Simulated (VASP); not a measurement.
# Si3Sn4 (C2/m) in VASP: notebook, part 2 of 2

VASP 6.6.1.

**3. Single point, PBE**

This run uses another cell than the first one, of 25.93 Å³/atom, 1.005 times its volume.

The input, INCAR:

```
PREC = Accurate ; ENCUT = 500
EDIFF = 1E-6 ; ISMEAR = 0
SIGMA = 0.1 ; LREAL = False
LASPH = True ; NELM = 120
ALGO = Normal ; ISIF = 2
LWAVE = False ; LCHARG = True
GGA = PE ; LELF = True
LVHAR = True ; NBANDS = 43
GGA_COMPAT = False
```

The input, KPOINTS:

```
Automatic mesh
0
Gamma
  6 6 2
```

The input, POSCAR:

```
Si3Sn4
1.0
    3.7598477196     -1.9953690497      0.0000000000
    3.7598477196      1.9953690497      0.0000000000
   -0.7951765140      0.0000000000     12.0949024708
Si Sn
3 4
Direct
    0.7828179258      0.7828179258      0.2861802402
    0.2171820742      0.2171820742      0.7138197598
    0.5000000000      0.5000000000      0.0000000000
    0.2045897179      0.2045897179      0.1207537109
    0.7954102821      0.7954102821      0.8792462891
    0.5234885255      0.5234885255      0.6207374204
    0.4765114745      0.4765114745      0.3792625796
```

Potentials or basis: VASP PAW PBE potentials, release 64 (Si, Sn_d).

Run with:

```console
$ cat potpaw_PBE.64/Si/POTCAR potpaw_PBE.64/Sn_d/POTCAR > POTCAR
$ mpirun -np 1 vasp_std > vasp.out
```

OUTCAR:

```text
PREC = Accurate
   ENCUT = 500
   EDIFF = 1E-6
   ISMEAR = 0
   LREAL = False
   LASPH = True
   NELM = 120
   ISIF = 2
   GGA = PE

 ion  position               nearest neighbor table
   1  0.783  0.783  0.286-   7 2.63   7 2.68   7 2.68   4 2.86   4 2.86
   2  0.217  0.217  0.714-   6 2.63   6 2.68   6 2.68   5 2.86   5 2.86
   3  0.500  0.500  0.000-   4 2.74   5 2.74   4 2.86   4 2.86   5 2.86   5 2.86
   4  0.205  0.205  0.121-   3 2.74   1 2.86   1 2.86   3 2.86   3 2.86   7 3.63   5 3.64   5 3.64

   5  0.795  0.795  0.879-   3 2.74   2 2.86   2 2.86   3 2.86   3 2.86   6 3.63   4 3.64   4 3.64

   6  0.523  0.523  0.621-   2 2.63   2 2.68   2 2.68   7 2.93   5 3.63
   7  0.477  0.477  0.379-   1 2.63   1 2.68   1 2.68   6 2.93   4 3.63

  LATTYP: Found a base centered monoclinic cell.
 ALAT       =     7.5196954392
 B/A-ratio  =     0.5307047515
 C/A-ratio  =     1.6119022014
 COS(beta)  =    -0.0656031367

  Lattice vectors:

 A1 = (   3.7598477196,  -1.9953690497,   0.0000000000)
 A2 = (   3.7598477196,   1.9953690497,   0.0000000000)
 A3 = (  -0.7951765140,   0.0000000000,  12.0949024708)

Analysis of symmetry for initial positions (statically):
=====================================================================
 Subroutine PRICEL returns:
 Original cell was already a primitive cell.

 Routine SETGRP: Setting up the symmetry group for a
 base centered monoclinic supercell.

 Subroutine GETGRP returns: Found  4 space group operations
 (whereof  4 operations were pure point group operations)
 out of a pool of  4 trial point group operations.

The static configuration has the point symmetry C_2h.

Analysis of symmetry for dynamics (positions and initial velocities):
=====================================================================
 Subroutine PRICEL returns:
 Original cell was already a primitive cell.

 Routine SETGRP: Setting up the symmetry group for a
 base centered monoclinic supercell.

 Subroutine GETGRP returns: Found  4 space group operations
 (whereof  4 operations were pure point group operations)
 out of a pool of  4 trial point group operations.

The dynamic configuration has the point symmetry C_2h.

 Subroutine INISYM returns: Found  4 space group operations
 (whereof  4 operations are pure point group operations),
 and found     1 'primitive' translations

----------------------------------------------------------------------------------------

                                     Primitive cell

  volume of cell :     181.4788

  direct lattice vectors                    reciprocal lattice vectors
     3.759847720 -1.995369050  0.000000000     0.132984109 -0.250580212  0.008743009
     3.759847720  1.995369050  0.000000000     0.132984109  0.250580212  0.008743009
    -0.795176514  0.000000000 12.094902471     0.000000000  0.000000000  0.082679460

  length of vectors
     4.256518826  4.256518826 12.121013632     0.283816237  0.283816237  0.082679460

  position of ions in fractional coordinates (direct lattice)
     0.782817926  0.782817926  0.286180240
     0.217182074  0.217182074  0.713819760
     0.500000000  0.500000000  0.000000000
     0.204589718  0.204589718  0.120753711
[... 43 lines left out ...]
  0.166667  0.000000  0.000000      4.000000
  0.333333 -0.000000  0.000000      4.000000
  0.500000  0.000000 -0.000000      2.000000
  0.166667  0.166667  0.000000      2.000000
  0.333333  0.166667 -0.000000      4.000000
[... 16 lines left out ...]
  0.333333  0.333333  0.500000      2.000000
  0.500000  0.333333  0.500000      4.000000
 [... further k-points ...]
   k-points           NKPTS =     26   k-points in BZ     NKDIM =     26   number of bands    NBANDS=     43
   number of dos      NEDOS =    301   number of ions     NIONS =      7
   total plane-waves  NPLWV =  92160
   dimension x,y,z NGX =    32 NGY =   32 NGZ =   90
   dimension x,y,z NGXF=    64 NGYF=   64 NGZF=  180
   ions per type =               3   4
   NGX,Y,Z   is equivalent  to a cutoff of  12.50, 12.50, 12.34 a.u.
   NGXF,Y,Z  is equivalent  to a cutoff of  25.00, 25.00, 24.69 a.u.
 SYSTEM =  unknown system
   PREC   = accura    normal or accurate (medium, high low for compatibility)
   ISTART =      0    job   : 0-new  1-cont  2-samecut
   ICHARG =      2    charge: 1-file 2-atom 10-const
   ISPIN  =      1    spin polarized calculation?
   LNONCOLLINEAR =      F non collinear calculations
   LSORBIT =      F    spin-orbit coupling
   LASPH  =      T    aspherical Exc in radial PAW
   ENCUT  =  500.0 eV  36.75 Ry    6.06 a.u.   7.76  7.76 22.10*2*pi/ulx,y,z
   NELM   =    120;   NELMIN=  2; NELMDL= -5     # of ELM steps
   EDIFF  = 0.1E-05   stopping-criterion for ELM
   LREAL  =      F    real-space projection
   EDIFFG = 0.1E-04   stopping-criterion for IOM
   NSW    =      0    number of steps for IOM
   IBRION =     -1    ionic relax: 0-MD 1-quasi-New 2-CG
   NFREE  =      0    steps in history (QN), initial steepest desc. (CG)
   ISIF   =      2    stress and relaxation
   ISYM   =      2    0-nonsym 1-usesym 2-fastsym
   POTIM  = 0.5000    time-step for ionic-motion
   TEBEG  =    0.0;   TEEND  =   0.0 temperature during run
   PSTRESS=    0.0 pullay stress
   NELECT =      68.0000    total number of electrons
   NUPDOWN=      -1.0000    fix difference up-down
   EMIN   =  10.00;   EMAX   =-10.00  energy-range for DOS
   EFERMI =   0.00;   METHOD = LEGACY
   ISMEAR =     0;   SIGMA  =   0.10  broadening in eV -4-tet -1-fermi 0-gaus
   EFERMI_NEDOS =   21; number of points for ismear=-14 and -15
   IALGO  =     38    algorithm
   IMIX   =      4    mixing-type and parameters
     AMIX     =   0.40;   BMIX     =  1.00
     AMIX_MAG =   1.60;   BMIX_MAG =  1.00
  volume/ion in A,a.u.               =      25.93       174.95
  Fermi-wavevector in a.u.,A,eV,Ry     =   1.180237  2.230324 18.952359  1.392959
  Thomas-Fermi vector in A             =   2.316533
   LORBIT       =      0    0 simple, 1 ext, 2 COOP (PROOUT), +10 PAW based schemes
   GGA     = PE    functional components
   LHFCALC =     F    Hartree Fock is set to
   AEXX    =    0.0000 exact exchange contribution
   IVDW    =     0    specifies the selected vdW correction
   LEPSILON=     F    determine dielectric tensor
   LRPA    =     F    only Hartree local field effects (RPA)
 non-spin polarized calculation
 Gauss-broadening in eV      SIGMA  =   0.10
  energy-cutoff  :      500.00
  volume of cell :      181.48
 maximum number of plane-waves:      4628
   NGX = 15   NGY = 15   NGZ = 45

 number of electron      67.9999997 magnetization

 Free energy of the ion-electron system (eV)
  ---------------------------------------------------
  ext. energy  EPLUGINS =         0.00000000
  ---------------------------------------------------
  free energy    TOTEN  =       -29.70925843 eV

  energy without entropy =      -29.69714619  energy(sigma->0) =      -29.70320231

 E-fermi :   6.3624     XC(G=0):  -9.6200

 val. band max:        6.3470848373   @ k =   0.5000   0.5000   0.5000
 cond. band min:       6.3674170687   @ k =  -0.3333   0.1667   0.0000
 fundamental gap:      0.0203322314
 Fermi energy:         6.3623623945

 k-point     1 :       0.0000    0.0000    0.0000
  band No.  band energies     occupation
      1     -15.0245      2.00000
      2     -14.9858      2.00000
      3     -14.9670      2.00000
      4     -14.9653      2.00000
      5     -14.9586      2.00000
      6     -14.9508      2.00000
[... 1093 lines left out ...]
     42      10.8513      0.00000
     43      11.6946      0.00000

 [... further k-points ...]

------------------------ aborting loop because EDIFF is reached ----------------------------------------

  FORCE on cell =-STRESS in cart. coord.  units (eV):
  Direction    XX          YY          ZZ          XY          YZ          ZX
  --------------------------------------------------------------------------------------
  -------------------------------------------------------------------------------------
  Total       -0.0935203     -0.0028891      0.0458244      0.0000000      0.0000000     -0.0080568
  in kB       -0.8256394     -0.0255060      0.4045590      0.0000000      0.0000000     -0.0711292
  external PRESSURE =      -0.1488621 kB  Pullay stress =       0.0000000 kB

 VOLUME and BASIS-vectors are now :
 -----------------------------------------------------------------------------
  energy-cutoff  :      500.00
  volume of cell :      181.48
      direct lattice vectors                 reciprocal lattice vectors
     3.759847720 -1.995369050  0.000000000     0.132984109 -0.250580212  0.008743009
     3.759847720  1.995369050  0.000000000     0.132984109  0.250580212  0.008743009
    -0.795176514  0.000000000 12.094902471     0.000000000  0.000000000  0.082679460

 POSITION                                       TOTAL-FORCE (eV/Angst)
 -----------------------------------------------------------------------------------
      5.65899      0.00000      3.46132        -0.015714      0.000000     -0.014890
      1.06553      0.00000      8.63358         0.015714      0.000000      0.014890
      3.75985      0.00000      0.00000        -0.000000     -0.000000     -0.000000
      1.44243      0.00000      1.46050         0.011119      0.000000      0.000921
      5.28209      0.00000     10.63440        -0.011119      0.000000     -0.000921
      3.44288      0.00000      7.50776        -0.007506      0.000000     -0.005587
      3.28164      0.00000      4.58714         0.007506      0.000000      0.005587
 -----------------------------------------------------------------------------------
    total drift:                                0.000000      0.000000     -0.000000

  FREE ENERGIE OF THE ION-ELECTRON SYSTEM (eV)
  ---------------------------------------------------
  free  energy   TOTEN  =       -29.7092584311 eV

  energy  without entropy=      -29.6971461926  energy(sigma->0) =      -29.70320231
```

Wall time 2.3 min (1 thread of Intel Xeon 6975P-C (Granite Rapids), shared host); peak memory 0.36 GiB.

Results:

```yaml
Free_energy: -29.7093 eV
Pressure: 0.0 GPa
Largest_force: 0.022 eV/Å
Band_gap_on_the_k_mesh: zero (band 34 reaches 7.32 eV, above the bottom of band 35 at 5.68 eV)
```

Forces in eV/Å, atoms in the order of the input:
```
Si  -0.016  0.000 -0.015
Si   0.016  0.000  0.015
Si   0.000  0.000  0.000
Sn   0.011  0.000  0.001
Sn  -0.011  0.000 -0.001
Sn  -0.008  0.000 -0.006
Sn   0.008  0.000  0.006
```

Caveat: spin-orbit coupling is left out, which moves the levels of the heavy elements.

**4. Single point, PBE (volume scaled by 0.94, then relaxed in part)**

The input, INCAR:

```
SYSTEM = Si3Sn4
  PREC = Accurate
  ENCUT = 500
  EDIFF = 1E-6
  ISMEAR = 0
  SIGMA = 0.1
  LREAL = .FALSE.
  LASPH = .TRUE.
  NELM = 120
  ALGO = Normal
  ISIF = 2
  LWAVE = .FALSE.
  LCHARG = .FALSE.
  GGA = PE
  NBANDS = 43
  GGA_COMPAT = .FALSE.
```

The input, KPOINTS:

```
Automatic mesh
0
G
  10 10 4
  0 0 0
```

The input, POSCAR:

```
Si3Sn4
1.0
    3.6249171602     -1.9666476613      0.0441499047
    3.6249171602      1.9666476613      0.0441499047
   -0.6236367910      0.0000000000     11.9029970626
Si Sn
3 4
Direct
    0.7962774809      0.7962774809      0.2834555180
    0.2037225191      0.2037225191      0.7165444820
    0.5000000000      0.5000000000      0.0000000000
    0.1927763749      0.1927763749      0.1232212726
    0.8072236251      0.8072236251      0.8767787274
    0.5168670975      0.5168670975      0.6193334943
    0.4831329025      0.4831329025      0.3806665057
```

Potentials or basis: VASP PAW PBE potentials, release 64 (Si, Sn_d).

Run with:

```console
$ cat potpaw_PBE.64/Si/POTCAR potpaw_PBE.64/Sn_d/POTCAR > POTCAR
$ mpirun -np 1 vasp_std > vasp.out
```

OUTCAR:

```text
SYSTEM = Si3Sn4
   PREC = Accurate
   ENCUT = 500
   EDIFF = 1E-6
   ISMEAR = 0
   LREAL = .FALSE.
   LASPH = .TRUE.
   NELM = 120
   ISIF = 2
   GGA = PE

 ion  position               nearest neighbor table
   1  0.796  0.796  0.283-   7 2.59   7 2.63   7 2.63   4 2.82   4 2.82
   2  0.204  0.204  0.717-   6 2.59   6 2.63   6 2.63   5 2.82   5 2.82
   3  0.500  0.500  0.000-   4 2.72   5 2.72   4 2.80   4 2.80   5 2.80   5 2.80
   4  0.193  0.193  0.123-   3 2.72   3 2.80   3 2.80   1 2.82   1 2.82   7 3.65   5 3.66   5 3.66

   5  0.807  0.807  0.877-   3 2.72   3 2.80   3 2.80   2 2.82   2 2.82   6 3.65   4 3.66   4 3.66

   6  0.517  0.517  0.619-   2 2.59   2 2.63   2 2.63   7 2.85   5 3.65
   7  0.483  0.483  0.381-   1 2.59   1 2.63   1 2.63   6 2.85   4 3.65

  LATTYP: Found a base centered monoclinic cell.
 ALAT       =     7.2503720270
 B/A-ratio  =     0.5424956551
 C/A-ratio  =     1.6439602000
 COS(beta)  =    -0.0401556359

  Lattice vectors:

 A1 = (   3.6249171602,  -1.9666476613,   0.0441499047)
 A2 = (   3.6249171602,   1.9666476613,   0.0441499047)
[... 190 lines left out ...]
 fundamental gap:      0.0047541052
 Fermi energy:         7.1026908215

 k-point     1 :       0.0000    0.0000    0.0000
  band No.  band energies     occupation
      1     -14.3541      2.00000
      2     -14.3265      2.00000
      3     -14.3094      2.00000
      4     -14.3017      2.00000
      5     -14.2962      2.00000
      6     -14.2890      2.00000
[... 1093 lines left out ...]
     42      12.0857      0.00000
     43      12.1331      0.00000

 [... further k-points ...]

------------------------ aborting loop because EDIFF is reached ----------------------------------------

  FORCE on cell =-STRESS in cart. coord.  units (eV):
  Direction    XX          YY          ZZ          XY          YZ          ZX
  --------------------------------------------------------------------------------------
  -------------------------------------------------------------------------------------
  Total        3.3411038      3.3904812      3.3308021      0.0000000      0.0000000     -0.0174225
  in kB       31.5219112     31.9877655     31.4247182      0.0000000      0.0000000     -0.1643737
  external PRESSURE =      31.6447983 kB  Pullay stress =       0.0000000 kB

 VOLUME and BASIS-vectors are now :
 -----------------------------------------------------------------------------
  energy-cutoff  :      500.00
  volume of cell :      169.82
      direct lattice vectors                 reciprocal lattice vectors
     3.624917160 -1.966647661  0.044149905     0.137846223 -0.254239745  0.007222213
     3.624917160  1.966647661  0.044149905     0.137846223  0.254239745  0.007222213
    -0.623636791  0.000000000 11.902997063    -0.001022582  0.000000000  0.083958878

 POSITION                                       TOTAL-FORCE (eV/Angst)
 -----------------------------------------------------------------------------------
      5.59611      0.00000      3.44428         0.006942     -0.000000      0.011276
      1.03009      0.00000      8.54702        -0.006942     -0.000000     -0.011276
      3.62492      0.00000      0.04415         0.000000      0.000000      0.000000
      1.32075      0.00000      1.48372        -0.009703     -0.000000      0.001778
      5.30545      0.00000     10.50757         0.009703     -0.000000     -0.001778
      3.36096      0.00000      7.41756         0.004014     -0.000000      0.003974
      3.26524      0.00000      4.57373        -0.004014     -0.000000     -0.003974
 -----------------------------------------------------------------------------------
    total drift:                                0.000000      0.000000     -0.000000

  FREE ENERGIE OF THE ION-ELECTRON SYSTEM (eV)
  ---------------------------------------------------
  free  energy   TOTEN  =       -29.6886241943 eV

  energy  without entropy=      -29.6792669185  energy(sigma->0) =      -29.68394556
```

Wall time 7.3 min (1 thread of Intel Xeon 6975P-C (Granite Rapids), shared host); peak memory 0.68 GiB.

What came out:

* Free energy: -29.6886 eV
* Pressure: 3.2 GPa
* Largest force: 0.013 eV/Å
* Band gap on the k mesh: zero (band 34 reaches 8.20 eV, above the bottom of band 35 at 6.35 eV)

Forces on the atoms (eV/Å):
```
Si   0.007  0.000  0.011
Si  -0.007  0.000 -0.011
Si   0.000  0.000  0.000
Sn  -0.010  0.000  0.002
Sn   0.010  0.000 -0.002
Sn   0.004  0.000  0.004
Sn  -0.004  0.000 -0.004
```

Levels at points of the mesh, in eV from the Fermi level:
```
           k point  band 31  band 32  band 33  band 34  band 35  band 36  band 37  band 38
(0.00, 0.00, 0.00)    -0.16    -0.11     0.54     1.09     1.69     1.80     1.89     1.97
(0.50, 0.00, 0.00)    -1.88    -1.83    -1.55    -1.33    -0.76     0.64     1.62     2.15
(0.50, 0.50, 0.00)    -2.18    -1.38    -0.80    -0.66     0.00     1.12     2.05     2.11
(0.00, 0.00, 0.50)    -0.08     0.32     0.33     0.66     1.10     1.39     1.90     1.91
(0.50, 0.00, 0.50)    -2.17    -2.12    -1.42    -0.85    -0.28     0.08     0.94     1.24
(0.50, 0.50, 0.50)    -1.83    -1.72    -1.65    -0.48    -0.15     0.63     1.55     1.68
```

Caveat: the cell differs from its parent crystal (volume scaled by 0.94, then relaxed in part); spin-orbit coupling is left out, which moves the levels of the heavy elements.

**5. Overview**

| cell | k mesh | smearing | gap on the mesh (eV) | pressure (GPa) | largest force (eV/Å) |
| --- | --- | --- | --- | --- | --- |
| a = 3.998, b = 4.227, c = 12.153 Å, angles 93.0, 90.0, 118.2°, 7 atoms | 6 × 6 × 2 | gaussian 0.2 eV | none | 0.1 | 0.06 |
| a = 4.257, b = 4.257, c = 12.121 Å, angles 93.3, 93.3, 55.9°, 7 atoms | 6 × 6 × 2 | gaussian 0.1 eV | none | 0.0 | 0.02 |
| a = 4.124, b = 4.124, c = 11.919 Å, angles 92.0, 92.0, 57.0°, 7 atoms | 10 × 10 × 4 | gaussian 0.1 eV | none | 3.2 | 0.01 |

Alike in all rows: task single point; level PBE; potentials or basis VASP PAW PBE potentials, release 64 (Si, Sn_d); no spin polarisation; cutoff (eV) 500.

Caveats: spin-orbit coupling is left out, which moves the levels of the heavy elements.

Absolute energies hang on the potentials; compare differences alone.
